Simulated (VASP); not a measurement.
Si6Ru: single point with PBE

The system is Si6Ru.

```xyz
7
Lattice="4.7110 0.0000 0.0000 -2.3555 4.0798 0.0000 0.0000 0.0000 5.6935" Properties=species:S:1:pos:R:3 pbc="T T T"
Si    1.7520    0.0000    1.2187
Si   -0.8760    1.5173    1.2187
Si    1.4795    2.5626    1.2187
Si    1.7520    0.0000    4.4749
Si   -0.8760    1.5173    4.4749
Si    1.4795    2.5626    4.4749
Ru    0.0000    0.0000    2.8468
```

The cell was generated, and may not be a known phase.

- Program: VASP 6.6.1
- Task: single point
- Functional: PBE
- Potentials or basis: VASP PAW PBE potentials, release 64 (Si, Ru_pv)
- Cutoff: 500 eV
- k mesh: 4 × 4 × 3
- Occupations: gaussian, width 0.2 eV
- Spin: no spin polarisation

| Item | Value |
| --- | --- |
| Pressure | -0.1 GPa |
| Largest force | 0.024 eV/Å |
| Band gap on the k mesh | zero (bands 19 and 20 overlap by 1.87 eV) |

Forces on the atoms (eV/Å):
```
Si  -0.003  0.000 -0.024
Si   0.002 -0.003 -0.024
Si   0.002  0.003 -0.024
Si  -0.003  0.000  0.024
Si   0.002 -0.003  0.024
Si   0.002  0.003  0.024
Ru   0.000  0.000  0.000
```

Stress tensor (GPa, compression positive):
```
 0.12  0.00  0.00
 0.00  0.12  0.00
 0.00  0.00 -0.58
```

Levels at points of the mesh, in eV from the Fermi level:
```csv
k point,band 16,band 17,band 18,band 19,band 20,band 21,band 22,band 23
"(0.00, 0.00, 0.00)",-2.82,-2.82,-1.92,-1.92,-0.33,-0.12,1.52,1.52
"(0.50, 0.00, 0.00)",-2.45,-1.92,-0.51,-0.26,1.05,1.10,2.27,2.38
```

Wall time 22 s on 1 thread of Intel Xeon 8481C (shared host), peak memory 0.22 GiB.

Caveat: the k points lie up to 0.39 Å⁻¹ apart, too coarse for converged energies and pressures of a metal.
